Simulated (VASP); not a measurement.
A run of VASP 6.6.1:

INCAR

```
SYSTEM = C
PREC     = Accurate       ! precision mode
ENCUT    = 600            ! plane-wave cutoff, eV
EDIFF    = 1E-6           ! SCF threshold, eV
ISMEAR   = 0              ! smearing method
SIGMA    = 0.01           ! smearing width, eV
LREAL    = .False.        ! projectors in reciprocal space
LASPH    = .True.         ! aspherical terms in the spheres
NELM     = 120            ! most SCF steps
ALGO     = Normal         ! electronic algorithm
ISIF     = 2              ! what is computed and relaxed
LWAVE    = .False.        ! write WAVECAR
LCHARG   = .True.         ! write CHGCAR
GGA      = PE             ! functional
LELF     = .True.         ! ELF
LVHAR    = .True.       
NBANDS   = 16             ! bands
GGA_COMPAT= .False.
```

File KPOINTS:

```
Automatic mesh
0
Gamma
  9 9 6
  0 0 0
```

Contents of POSCAR:

```
C
1.0
    2.5031953710      0.0000000000      0.0000000000
   -1.2515976855      2.1678307819      0.0000000000
    0.0000000000      0.0000000000      4.1688692747
C
4
Direct
    0.3333333333      0.6666666667      0.0002313176
    0.6666666667      0.3333333333      0.5002313176
    0.3333333333      0.6666666667      0.3747686824
    0.6666666667      0.3333333333      0.8747686824
```

Potentials or basis: VASP PAW PBE potentials, release 64 (C).

The run is started by

```bash
$ cat potpaw_PBE.64/C/POTCAR > POTCAR
$ mpirun -np 1 vasp_std > vasp.out
```

Hardware: 1 thread of AMD EPYC 7R43 64-Core Processor (Zen 3), on a shared host.

Task: Estimate the wall time of this run.

Result: It took 36 s on 1 thread of AMD EPYC 7R43 64-Core Processor (Zen 3), on a shared host, peak memory 0.1 GiB. Counts: scf iterations 11, k points 48.
